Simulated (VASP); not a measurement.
A run of VASP 6.6.1:

INCAR

```
SYSTEM = Al3Cu
PREC = Accurate
ENCUT = 600
EDIFF = 1E-6
ISMEAR = -1
SIGMA = 0.05
LREAL = .False.
LASPH = .True.
NELM = 120
ALGO = Normal
ISIF = 2
LWAVE = .False.
LCHARG = .True.
GGA = PS
LELF = .True.
LVHAR = .True.
NBANDS = 18
GGA_COMPAT = .False.
```

The input KPOINTS:

```
Automatic mesh
0
Gamma
  7 7 7
  0 0 0
```

File POSCAR:

```
Al3Cu
1.0
    3.9241510000      0.0000000000      0.0000000000
    0.0000000000      3.9241510000      0.0000000000
    0.0000000000      0.0000000000      3.9241510000
Cu Al
1 3
Direct
    0.0023000000     -0.0001000000     -0.0065800000
    0.4983330000      0.4990090000     -0.0029720000
    0.4963570000     -0.0007250000      0.5002960000
   -0.0006940000      0.5012040000      0.5051110000
```

Potentials or basis: VASP PAW PBE potentials, release 64 (Cu, Al).

The run is started by

```sh
$ cat potpaw_PBE.64/Cu/POTCAR potpaw_PBE.64/Al/POTCAR > POTCAR
$ mpirun -np 1 vasp_std > vasp.out
```

Hardware: 1 thread of Intel Xeon 8259CL, on a shared host.

Problem. How long does it take, and how much memory?

Solution. Wall time 4.2 min on 1 thread of Intel Xeon 8259CL, with other jobs on the host, peak memory 0.34 GiB. Counts: scf iterations 16, k points 172.
